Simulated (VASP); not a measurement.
# Ge (Fd-3m) in VASP: settings compared

Ge is run at these levels: PBE exchange alone, PBE; tasks: single point, electric field gradients.

Everything below comes from runs of VASP 6.6.1. Logs are shortened: lines on timing, memory, paths and dates and some standing lists are left out, and cuts for length are marked.

## Step 1: The cell of the first run

It takes space group Fd-3m (No. 227, cubic). The conventional cell has a = 5.658 Å, b = 5.658 Å, c = 5.658 Å, α = 90.00°, β = 90.00°, γ = 90.00°. Ge (site symmetry -43m) has 4 Ge at 2.45 Å within 3.2 Å.

## Step 2: Single point, PBE exchange alone

Input file POSCAR:

```
Ge
1.0
    0.0000000000      2.8289100000      2.8289100000
    2.8289100000      0.0000000000      2.8289100000
    2.8289100000      2.8289100000      0.0000000000
Ge
2
Direct
    0.2500000000      0.2500000000      0.2500000000
    1.0000000000      1.0000000000      1.0000000000
```

Input file INCAR.step1:

```
SYSTEM = Ge
PREC = Accurate
ENCUT = 410
EDIFF = 1E-6
ISMEAR = 1
SIGMA = 0.01
LREAL = .False.
LASPH = .True.
NELM = 120
ALGO = Normal
ISIF = 2
LWAVE = .False.
LCHARG = .True.
GGA = PE
ALDAC = 0.0
AGGAC = 0.0
NBANDS = 21
GGA_COMPAT = .False.
NEDOS = 2001
LORBIT = 11
```

Input file KPOINTS.step1:

```
regular mesh
0
Gamma
  8 8 8
  0 0 0
```

Input file INCAR.step2:

```
SYSTEM = Ge
PREC = Accurate
ENCUT = 410
EDIFF = 1E-6
ISMEAR = -5
SIGMA = 0.01
LREAL = .False.
LASPH = .True.
NELM = 120
ALGO = Normal
ISIF = 2
LWAVE = .False.
LCHARG = .False.
GGA = PE
ALDAC = 0.0
AGGAC = 0.0
LORBIT = 11
NBANDS = 21
NEDOS = 2001
ICHARG = 11
GGA_COMPAT = .False.
```

Input file KPOINTS.step2:

```
regular mesh
0
Gamma
  12 12 12
  0 0 0
```

Potentials or basis: VASP PAW PBE potentials, release 64 (Ge_d).

Run with:

```console
$ cat potpaw_PBE.64/Ge_d/POTCAR > POTCAR
$ cp INCAR.step1 INCAR
$ cp KPOINTS.step1 KPOINTS
$ mpirun -np 1 vasp_std > vasp.out
$ cp INCAR.step2 INCAR
$ cp KPOINTS.step2 KPOINTS
$ mpirun -np 1 vasp_std > vasp.out
```

OUTCAR:

```text
SYSTEM = Ge
   PREC = Accurate
   ENCUT = 410
   EDIFF = 1E-6
   ISMEAR = -5
   LREAL = .False.
   LASPH = .True.
   NELM = 120
   ISIF = 2
   GGA = PE
   LORBIT = 11
   ICHARG = 11

 ion  position               nearest neighbor table
   1  0.250  0.250  0.250-   2 2.45   2 2.45   2 2.45   2 2.45
   2  0.000  0.000  0.000-   1 2.45   1 2.45   1 2.45   1 2.45

  LATTYP: Found a face centered cubic cell.
 ALAT       =     5.6578200000

  Lattice vectors:

 A1 = (   0.0000000000,   2.8289100000,   2.8289100000)
 A2 = (   2.8289100000,   0.0000000000,   2.8289100000)
 A3 = (   2.8289100000,   2.8289100000,   0.0000000000)

Analysis of symmetry for initial positions (statically):
=====================================================================
 Subroutine PRICEL returns:
 Original cell was already a primitive cell.

 Routine SETGRP: Setting up the symmetry group for a
 face centered cubic supercell.

 Subroutine GETGRP returns: Found 48 space group operations
 (whereof 24 operations were pure point group operations)
 out of a pool of 48 trial point group operations.

The static configuration has the point symmetry T_d .
 The point group associated with its full space group is O_h .

Analysis of symmetry for dynamics (positions and initial velocities):
=====================================================================
 Subroutine PRICEL returns:
 Original cell was already a primitive cell.

 Routine SETGRP: Setting up the symmetry group for a
 face centered cubic supercell.

 Subroutine GETGRP returns: Found 48 space group operations
 (whereof 24 operations were pure point group operations)
 out of a pool of 48 trial point group operations.

The dynamic configuration has the point symmetry T_d .
 The point group associated with its full space group is O_h .

 Subroutine INISYM returns: Found 48 space group operations
 (whereof 24 operations are pure point group operations),
 and found     1 'primitive' translations

----------------------------------------------------------------------------------------

                                     Primitive cell

  volume of cell :      45.2780

  direct lattice vectors                    reciprocal lattice vectors
     0.000000000  2.828910000  2.828910000    -0.176746521  0.176746521  0.176746521
     2.828910000  0.000000000  2.828910000     0.176746521 -0.176746521  0.176746521
     2.828910000  2.828910000  0.000000000     0.176746521  0.176746521 -0.176746521

  length of vectors
     4.000682889  4.000682889  4.000682889     0.306133954  0.306133954  0.306133954

  position of ions in fractional coordinates (direct lattice)
     0.250000000  0.250000000  0.250000000
     0.000000000  0.000000000  0.000000000

  ion indices of the primitive-cell ions
   primitive index   ion index
                 1           1
                 2           2

----------------------------------------------------------------------------------------

 KPOINTS: regular mesh

Automatic generation of k-mesh.
 Grid dimensions read from file:
 generate k-points for:   12   12   12

 Generating k-lattice:

  Cartesian coordinates                     Fractional coordinates (reciprocal lattice)
    -0.014728877  0.014728877  0.014728877     0.083333333  0.000000000  0.000000000
     0.014728877 -0.014728877  0.014728877     0.000000000  0.083333333  0.000000000
     0.014728877  0.014728877 -0.014728877     0.000000000  0.000000000  0.083333333

  Length of vectors
     0.025511163  0.025511163  0.025511163

  Shift w.r.t. Gamma in fractional coordinates (k-lattice)
     0.000000000  0.000000000  0.000000000

 TETIRR: Found    247 inequivalent tetrahedra from    10368

 Subroutine IBZKPT returns following result:
 ===========================================

 Found     72 irreducible k-points:

 Following reciprocal coordinates:
            Coordinates               Weight
  0.000000  0.000000  0.000000      1.000000
  0.083333  0.000000  0.000000      8.000000
  0.166667  0.000000  0.000000      8.000000
  0.250000  0.000000  0.000000      8.000000
  0.333333  0.000000  0.000000      8.000000
  0.416667  0.000000  0.000000      8.000000
[... 16 lines left out ...]
  0.500000  0.166667  0.000000     24.000000
 -0.416667  0.166667  0.000000     24.000000
 [... further k-points ...]
   k-points           NKPTS =     72   k-points in BZ     NKDIM =     72   number of bands    NBANDS=     21
   number of dos      NEDOS =   2001   number of ions     NIONS =      2
   total plane-waves  NPLWV =  21952
   dimension x,y,z NGX =    28 NGY =   28 NGZ =   28
   dimension x,y,z NGXF=    56 NGYF=   56 NGZF=   56
   ions per type =               2
   NGX,Y,Z   is equivalent  to a cutoff of  11.64, 11.64, 11.64 a.u.
   NGXF,Y,Z  is equivalent  to a cutoff of  23.27, 23.27, 23.27 a.u.
 SYSTEM =  Ge
   PREC   = accura    normal or accurate (medium, high low for compatibility)
   ISTART =      0    job   : 0-new  1-cont  2-samecut
   ICHARG =     11    charge: 1-file 2-atom 10-const
   ISPIN  =      1    spin polarized calculation?
   LNONCOLLINEAR =      F non collinear calculations
   LSORBIT =      F    spin-orbit coupling
   LASPH  =      T    aspherical Exc in radial PAW
   ENCUT  =  410.0 eV  30.13 Ry    5.49 a.u.   6.61  6.61  6.61*2*pi/ulx,y,z
   NELM   =    120;   NELMIN=  2; NELMDL=  0     # of ELM steps
   EDIFF  = 0.1E-05   stopping-criterion for ELM
   LREAL  =      F    real-space projection
   EDIFFG = 0.1E-04   stopping-criterion for IOM
   NSW    =      0    number of steps for IOM
   IBRION =     -1    ionic relax: 0-MD 1-quasi-New 2-CG
   NFREE  =      0    steps in history (QN), initial steepest desc. (CG)
   ISIF   =      2    stress and relaxation
   ISYM   =      2    0-nonsym 1-usesym 2-fastsym
   POTIM  = 0.5000    time-step for ionic-motion
   TEBEG  =    0.0;   TEEND  =   0.0 temperature during run
   PSTRESS=    0.0 pullay stress
   NELECT =      28.0000    total number of electrons
   NUPDOWN=      -1.0000    fix difference up-down
   EMIN   =  10.00;   EMAX   =-10.00  energy-range for DOS
   EFERMI =   0.00;   METHOD = LEGACY
   ISMEAR =    -5;   SIGMA  =   0.01  broadening in eV -4-tet -1-fermi 0-gaus
   EFERMI_NEDOS =   21; number of points for ismear=-14 and -15
   IALGO  =     38    algorithm
   IMIX   =      4    mixing-type and parameters
     AMIX     =   0.40;   BMIX     =  1.00
     AMIX_MAG =   1.60;   BMIX_MAG =  1.00
  volume/ion in A,a.u.               =      22.64       152.78
  Fermi-wavevector in a.u.,A,eV,Ry     =   1.394756  2.635708 26.468033  1.945346
  Thomas-Fermi vector in A             =   2.518275
   LORBIT       =     11    0 simple, 1 ext, 2 COOP (PROOUT), +10 PAW based schemes
   GGA     = PE    functional components
   LHFCALC =     F    Hartree Fock is set to
   AEXX    =    0.0000 exact exchange contribution
   IVDW    =     0    specifies the selected vdW correction
   LEPSILON=     F    determine dielectric tensor
   LRPA    =     F    only Hartree local field effects (RPA)
 non-spin polarized calculation
 Fermi weights with tetrahedron method with Bloechl corrections
  energy-cutoff  :      410.00
  volume of cell :       45.28
 maximum number of plane-waves:       881

 number of electron      27.9999983 magnetization

 Free energy of the ion-electron system (eV)
  ---------------------------------------------------
  ext. energy  EPLUGINS =         0.00000000
  ---------------------------------------------------
  free energy    TOTEN  =        -5.97132731 eV

  energy without entropy =       -5.97132731  energy(sigma->0) =       -5.97132731

 E-fermi :   6.4896     XC(G=0):  -8.2889

 val. band max:        6.4893258096   @ k =   0.0000   0.0000   0.0000
 cond. band min:       6.4893273103   @ k =   0.0000   0.0000   0.0000
 fundamental gap:      0.0000015007
 Fermi energy:         6.4895606771

 k-point     1 :       0.0000    0.0000    0.0000
  band No.  band energies     occupation
      1     -18.0797      2.00000
      2     -18.0797      2.00000
      3     -18.0797      2.00000
      4     -18.0433      2.00000
      5     -18.0433      2.00000
      6     -17.8297      2.00000
[... 13 lines left out ...]
     20      16.0657      0.00000
     21      16.0657      0.00000

 k-point     2 :       0.0833    0.0000    0.0000
  band No.  band energies     occupation
      1     -18.0842      2.00000
      2     -18.0842      2.00000
      3     -18.0787      2.00000
      4     -18.0373      2.00000
      5     -18.0373      2.00000
      6     -17.8359      2.00000
[... 13 lines left out ...]
     20      15.5264      0.00000
     21      15.5264      0.00000

 k-point     3 :       0.1667    0.0000    0.0000
  band No.  band energies     occupation
      1     -18.0921      2.00000
      2     -18.0921      2.00000
      3     -18.0755      2.00000
      4     -18.0254      2.00000
      5     -18.0254      2.00000
      6     -17.8458      2.00000
[... 13 lines left out ...]
     20      14.9814      0.00000
     21      14.9814      0.00000

 k-point     4 :       0.2500    0.0000    0.0000
  band No.  band energies     occupation
      1     -18.0984      2.00000
      2     -18.0984      2.00000
      3     -18.0712      2.00000
      4     -18.0139      2.00000
      5     -18.0139      2.00000
      6     -17.8542      2.00000
[... 13 lines left out ...]
     20      14.9597      0.00000
     21      14.9597      0.00000

 k-point     5 :       0.3333    0.0000    0.0000
  band No.  band energies     occupation
      1     -18.1024      2.00000
      2     -18.1024      2.00000
      3     -18.0668      2.00000
      4     -18.0058      2.00000
      5     -18.0058      2.00000
      6     -17.8596      2.00000
[... 13 lines left out ...]
     20      15.5862      0.00000
     21      15.5862      0.00000

 k-point     6 :       0.4167    0.0000    0.0000
  band No.  band energies     occupation
      1     -18.1042      2.00000
      2     -18.1042      2.00000
      3     -18.0636      2.00000
      4     -18.0016      2.00000
      5     -18.0016      2.00000
      6     -17.8620      2.00000
[... 13 lines left out ...]
     20      16.7331      0.00000
     21      16.7331      0.00000

 k-point     7 :       0.5000    0.0000    0.0000
  band No.  band energies     occupation
      1     -18.1047      2.00000
      2     -18.1047      2.00000
      3     -18.0626      2.00000
      4     -18.0005      2.00000
      5     -18.0005      2.00000
      6     -17.8626      2.00000
[... 13 lines left out ...]
     20      17.5368      0.00000
     21      17.8074      0.00000
[... 291 lines left out ...]
      1     -18.1004      2.00000
      2     -18.0947      2.00000
      3     -18.0811      2.00000
      4     -18.0173      2.00000
      5     -17.9900      2.00000
      6     -17.8964      2.00000
[... 13 lines left out ...]
     20      16.0229      0.00000
     21      16.5589      0.00000

 k-point    21 :       0.3333    0.1667    0.0000
  band No.  band energies     occupation
      1     -18.1103      2.00000
      2     -18.1001      2.00000
      3     -18.0694      2.00000
      4     -18.0061      2.00000
      5     -17.9786      2.00000
      6     -17.9065      2.00000
[... 13 lines left out ...]
     20      16.4231      0.00000
     21      16.8789      0.00000

 k-point    22 :       0.4167    0.1667    0.0000
  band No.  band energies     occupation
      1     -18.1177      2.00000
      2     -18.1046      2.00000
      3     -18.0565      2.00000
      4     -17.9956      2.00000
      5     -17.9743      2.00000
      6     -17.9080      2.00000
[... 13 lines left out ...]
     20      16.7134      0.00000
     21      17.7474      0.00000

 k-point    23 :       0.5000    0.1667    0.0000
  band No.  band energies     occupation
      1     -18.1216      2.00000
      2     -18.1082      2.00000
      3     -18.0455      2.00000
      4     -17.9865      2.00000
      5     -17.9780      2.00000
      6     -17.9007      2.00000
[... 13 lines left out ...]
     20      17.6631      0.00000
     21      17.8262      0.00000

 k-point    24 :      -0.4167    0.1667    0.0000
  band No.  band energies     occupation
      1     -18.1219      2.00000
      2     -18.1108      2.00000
      3     -18.0397      2.00000
      4     -17.9876      2.00000
      5     -17.9800      2.00000
      6     -17.8869      2.00000
[... 13 lines left out ...]
     20      16.2818      0.00000
     21      17.0412      0.00000

 [... further k-points ...]

------------------------ aborting loop because EDIFF is reached ----------------------------------------

  FORCE on cell =-STRESS in cart. coord.  units (eV):
  Direction    XX          YY          ZZ          XY          YZ          ZX
  --------------------------------------------------------------------------------------
  -------------------------------------------------------------------------------------
  Total        3.5385311      3.5385311      3.5385311      0.0000000      0.0000000     -0.0000000
  in kB      125.2120758    125.2120758    125.2120758      0.0000000      0.0000000     -0.0000000
  external PRESSURE =     125.2120758 kB  Pullay stress =       0.0000000 kB

 VOLUME and BASIS-vectors are now :
 -----------------------------------------------------------------------------
  energy-cutoff  :      410.00
  volume of cell :       45.28
      direct lattice vectors                 reciprocal lattice vectors
     0.000000000  2.828910000  2.828910000    -0.176746521  0.176746521  0.176746521
     2.828910000  0.000000000  2.828910000     0.176746521 -0.176746521  0.176746521
     2.828910000  2.828910000  0.000000000     0.176746521  0.176746521 -0.176746521

 POSITION                                       TOTAL-FORCE (eV/Angst)
 -----------------------------------------------------------------------------------
      1.41446      1.41446      1.41446        -0.000000     -0.000000     -0.000000
      0.00000      0.00000      0.00000         0.000000      0.000000      0.000000
 -----------------------------------------------------------------------------------
    total drift:                                0.000000      0.000000      0.000000

  FREE ENERGIE OF THE ION-ELECTRON SYSTEM (eV)
  ---------------------------------------------------
  free  energy   TOTEN  =        -5.9713273117 eV

  energy  without entropy=       -5.9713273117  energy(sigma->0) =       -5.97132731

 total charge

# of ion       s       p       d       tot
------------------------------------------
    1        1.134   1.272  10.024  12.430
    2        1.134   1.272  10.024  12.430
--------------------------------------------------
tot          2.268   2.543  20.048  24.859
```

Wall time 63 s (1 thread of AMD EPYC 7R43 (Zen 3), shared host); peak memory 0.13 GiB.

What came out:

```yaml
Valence_electrons_inside_the_program's_atomic_spheres: Ge 12.43
```

Levels at points of the mesh, in eV from the Fermi level:
```
           k point  band 12  band 13  band 14  band 15  band 16  band 17
(0.00, 0.00, 0.00)    -0.11     0.00     0.00     0.00     2.54     2.54
(0.50, 0.00, 0.00)    -7.59    -1.41    -1.41     0.18     3.79     3.79
(0.50, 0.50, 0.00)    -8.93    -3.06    -3.06     0.87     0.87     9.43
```

Caveat: tetrahedron occupations give inexact forces and stress in metals.

## Step 3: Electric field gradients, PBE, collinear spin, zero start

Input file INCAR:

```
SYSTEM = Ge
ALGO = Normal
EDIFF = 1E-8
ENCUT = 410
GGA = PE
GGA_COMPAT = .False.
ISIF = 2
ISMEAR = -1
ISPIN = 2
LASPH = .True.
LCHARG = .False.
LEFG = .True.
LORBIT = 11
LREAL = .False.
LWAVE = .False.
MAGMOM = 0 0
NBANDS = 25
NELM = 200
PREC = Accurate
SIGMA = 0.05
```

Input file KPOINTS:

```
k-points
0
Gamma
  8 8 8
  0 0 0
```

POSCAR is that of step 2.

Potentials or basis: VASP PAW PBE potentials, release 64 (Ge_d).

Run with:

```console
$ cat potpaw_PBE.64/Ge_d/POTCAR > POTCAR
$ mpirun -np 1 vasp_std > vasp.out
```

OUTCAR:

```text
SYSTEM = Ge
   EDIFF = 1E-8
   ENCUT = 410
   GGA = PE
   ISIF = 2
   ISMEAR = -1
   ISPIN = 2
   LASPH = .True.
   LORBIT = 11
   LREAL = .False.
   NELM = 200
   PREC = Accurate

 ion  position               nearest neighbor table
   1  0.250  0.250  0.250-   2 2.45   2 2.45   2 2.45   2 2.45
   2  0.000  0.000  0.000-   1 2.45   1 2.45   1 2.45   1 2.45

  LATTYP: Found a face centered cubic cell.
 ALAT       =     5.6578200000

  Lattice vectors:

 A1 = (   0.0000000000,   2.8289100000,   2.8289100000)
 A2 = (   2.8289100000,   0.0000000000,   2.8289100000)
 A3 = (   2.8289100000,   2.8289100000,   0.0000000000)

Analysis of symmetry for initial positions (statically):
=====================================================================
[... 1592 lines left out ...]
----------------------------------------------------------------------
 ion       V_xx      V_yy      V_zz     asymmetry (V_yy - V_xx)/ V_zz
----------------------------------------------------------------------
   1       0.004     0.004    -0.008       0.000
   2       0.004     0.004    -0.008       0.000
----------------------------------------------------------------------

           NMR quadrupolar parameters

 Cq : quadrupolar parameter    Cq=e*Q*V_zz/h
 eta: asymmetry parameters     (V_yy - V_xx)/ V_zz
 Q  : nuclear electric quadrupole moment in mb (millibarn)
----------------------------------------------------------------------
 ion       Cq(MHz)       eta       Q (mb)
----------------------------------------------------------------------
   1      -0.000       0.000       1.000
   2      -0.000       0.000       1.000
----------------------------------------------------------------------

 total charge

# of ion       s       p       d       tot
------------------------------------------
    1        1.129   1.267  10.024  12.419
    2        1.129   1.267  10.024  12.419
--------------------------------------------------
tot          2.257   2.533  20.047  24.837

 magnetization (x)

# of ion       s       p       d       tot
------------------------------------------
    1        0.000   0.000  -0.000   0.000
    2        0.000   0.000  -0.000   0.000
--------------------------------------------------
tot          0.000   0.000  -0.000   0.000
```

stdout:

```text
POSCAR found type information on POSCAR Ge
 POSCAR found :  1 types and       2 ions
 scaLAPACK will be used
 LDA part: xc-table for (Slater+PW92), standard interpolation
 POSCAR, INCAR and KPOINTS ok, starting setup
 FFT: planning ... GRIDC
 FFT: planning ... GRID_SOFT
 FFT: planning ... GRID
 WAVECAR not read
 entering main loop
ion   1

ion   2
```

Run time: 41 s. Hardware: 1 thread of Intel Xeon Platinum 8488C (Sapphire Rapids), shared host; peak memory 0.18 GiB.

Results:

| Quantity | Value |
| --- | --- |
| Free energy | -8.9988 eV |
| Pressure | 3.2 GPa |
| Net moment | 0.00 μB per cell |
| Largest electric field gradient by atom | zero within the noise of the run |
| Valence electrons inside the program's atomic spheres | Ge 12.42 |

Levels at points of the mesh, in eV from the Fermi level:
Spin up:
```tsv
k point	band 11	band 12	band 13	band 14	band 15	band 16	band 17	band 18
(0.00, 0.00, 0.00)	-12.82	-0.05	-0.05	-0.05	-0.01	2.51	2.51	2.51
(0.50, 0.00, 0.00)	-10.73	-7.64	-1.45	-1.45	0.14	3.70	3.70	7.09
(0.50, 0.50, 0.00)	-8.93	-8.93	-3.12	-3.12	0.71	0.71	9.47	9.47
```
Spin down:
| k point | band 12 | band 13 | band 14 | band 15 | band 16 | band 17 |
| --- | --- | --- | --- | --- | --- | --- |
| (0.00, 0.00, 0.00) | -0.05 | -0.05 | -0.05 | -0.01 | 2.51 | 2.51 |
| (0.50, 0.00, 0.00) | -7.64 | -1.45 | -1.45 | 0.14 | 3.70 | 3.70 |
| (0.50, 0.50, 0.00) | -8.93 | -3.12 | -3.12 | 0.71 | 0.71 | 9.47 |

Caveat: the cell stands under pressure.
